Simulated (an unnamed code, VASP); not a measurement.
**Al2O3 in VASP and in the unnamed code**

```
Al O
1.0
    -4.75543    4.75543    4.75543
     4.75543   -4.75543    4.75543
     4.75543    4.75543   -4.75543
Al O
4 6
Cartesian
  3.5224 3.5224 3.5224
  1.2330 5.9884 -1.2330
  5.9884 -1.2330 1.2330
  -1.2330 1.2330 5.9884
  4.7554 2.3777 3.4183
  2.3777 3.4183 4.7554
  3.4183 4.7554 2.3777
  6.0925 0.0000 2.3777
  2.3777 6.0925 0.0000
  0.0000 2.3777 6.0925
```

Alike in both runs: functional PBE; k mesh 4 × 4 × 4; occupations gaussian, width 0.02 eV; no spin polarisation.

The unnamed code relaxed the structure, and its values are those at the end. VASP's run is a single point on that final structure, the one shown.

|  | VASP | unnamed code |
| --- | --- | --- |
| version | VASP 6.6.1 | unnamed code |
| potentials or method | VASP PAW PBE potentials, release 64 (Al, O) | scalar-relativistic, plane waves, PAW |
| plane-wave cutoff (eV) | 520 | 420 |
| valence electrons in the cell | 48 | 48 |

|  | VASP | unnamed code | unnamed code less VASP |
| --- | --- | --- | --- |
| gap on the k mesh at the Fermi level (eV) | 4.01 | 4.02 | +0.008 |
| least direct gap on the mesh (eV) | 4.19 | 4.19 | +0.008 |
| pressure (GPa) | 0.0 | 0.0 | -0.02 |

Run times:

|  | VASP | unnamed code |
| --- | --- | --- |
| wall time | not given | 151 s |
| run on | 1 core | 1 thread |
| processor | Intel Xeon Platinum 8488C (Sapphire Rapids) | Arm Neoverse V2 |
| launch command | `mpirun -np 1 vasp_std > vasp.out` | `dft run input.yaml --threads 1 --pin off --max-ram 2560MiB --backend cpu --events-out ev --progress --plain --runs-dir out` |

Each run was timed once on a host shared with other jobs, which can slow it. The unnamed code's time covers its whole relaxation, of 17 steps. The unnamed code was a development build. These times show the scale of the cost.
